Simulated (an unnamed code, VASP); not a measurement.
**C11O: VASP beside the unnamed code**

Contents of INCAR:

```
PREC = Accurate ; ENCUT = 520
EDIFF = 1E-6 ; ISMEAR = 0
SIGMA = 0.05 ; LREAL = F
LASPH = T ; NELM = 100
ALGO = Normal ; ISIF = 2
LWAVE = F ; LCHARG = F
LDIPOL = T ; IDIPOL = 3
DIPOL = 0.5 0.5 0.322 ; GGA = PE
IVDW = 12 ; NBANDS = 37
```

Contents of KPOINTS:

```
Automatic mesh
0
Gamma
  8 7 1
```

POSCAR

```
C11O
1.0
    3.6473242347      0.0000000000      0.0000000000
   -1.6658829406      3.9310150970      0.0000000000
    0.0000000000      0.0000000000     23.1809581692
C O
11 1
Direct
    0.5001799340      0.3333933113      0.1725554212
    0.4998200660      0.6666066887      0.1725554212
    0.5001799340      0.8333933113      0.2257231425
    0.4998200660      0.1666066887      0.2257231425
    0.5000212331      0.3353169669      0.2788716798
    0.4999787669      0.6646830331      0.2788716798
    0.5001286273      0.8366480408      0.3322552327
    0.4998713727      0.1633519592      0.3322552327
    0.4997623703      0.3544335274      0.3809574266
    0.5002376297      0.6455664726      0.3809574266
    0.9997623703      1.1044335274      0.5686114471
    0.9997623703      1.1044335274      0.5190017635
```

Input for the unnamed code:

```yaml
crystal:
  lattice:
    - [3.6473242347, 0.0, 0.0]
    - [-1.6658829406, 3.931015097, 0.0]
    - [0.0, 0.0, 23.1809581692]
  atoms:
    - { symbol: C, position: [0.500179934, 0.3333933113, 0.1725554212] }
    - { symbol: C, position: [0.499820066, 0.6666066887, 0.1725554212] }
    - { symbol: C, position: [0.500179934, 0.8333933113, 0.2257231425] }
    - { symbol: C, position: [0.499820066, 0.1666066887, 0.2257231425] }
    - { symbol: C, position: [0.5000212331, 0.3353169669, 0.2788716798] }
    - { symbol: C, position: [0.4999787669, 0.6646830331, 0.2788716798] }
    - { symbol: C, position: [0.5001286273, 0.8366480408, 0.3322552327] }
    - { symbol: C, position: [0.4998713727, 0.1633519592, 0.3322552327] }
    - { symbol: C, position: [0.4997623703, 0.3544335274, 0.3809574266] }
    - { symbol: C, position: [0.5002376297, 0.6455664726, 0.3809574266] }
    - { symbol: O, position: [0.9997623703, 1.1044335274, 0.5190017635] }
    - { symbol: C, position: [0.9997623703, 1.1044335274, 0.5686114471] }
basis:
  ecutwfc: 420
kpoints:
  mp_grid: { grid: [8, 7, 1] }
hamiltonian:
  xc: pbe
  pseudopotentials: { kind: paw, paw: { folder: soft_1 } }
  dispersion: d3bj
scf:
  occupations: { method: gaussian, width: 0.05 }
output:
  forces: true
  eigenvalues: true
  write_density: true
  write_potential: true
  elf: true
  volumetric_format: npy
efield:
  axis: 3
  dipole_correction: true
  ramp_width: 0.04
```

Alike in both runs: task single point; functional PBE; dispersion D3(BJ); k mesh 8 × 7 × 1; occupations gaussian, width 0.05 eV; no spin polarisation.

```csv
,VASP,unnamed code
version,VASP 6.6.1,unnamed code
potentials or method,"VASP PAW PBE potentials, release 64 (C, O)","scalar-relativistic, plane waves, PAW"
plane-wave cutoff (eV),520,420
valence electrons in the cell,50,50
```

|  | VASP | unnamed code | unnamed code less VASP |
| --- | --- | --- | --- |
| gap on the k mesh at the Fermi level (eV) | none | none | - |
| rms of the force components (eV/Å) | 1.633 | 1.669 | +0.0365 |

A gap of «none» marks a metal or a gap that the smearing closes. The unnamed code's warnings: xc potential rough in thin density.

Noted on VASP's run: the standard files for N, O and F lose accuracy on very short bonds.

Cost of the runs:

|  | VASP | unnamed code |
| --- | --- | --- |
| wall time | not given | 49 s |
| run on | 1 core | 1 thread |
| processor | virtual AMD Turin | Arm Neoverse V2 |
| launch command | `mpirun -np 1 vasp_std > vasp.out` | `dft run input.yaml --threads 1 --pin off --max-ram 3072MiB --backend cpu --events-out ev --progress --plain --runs-dir out` |

Each time is that of a single run on a shared host, so it is rough. A time includes anything else that the run computed. The unnamed code was a development build. These times show the scale of the cost.
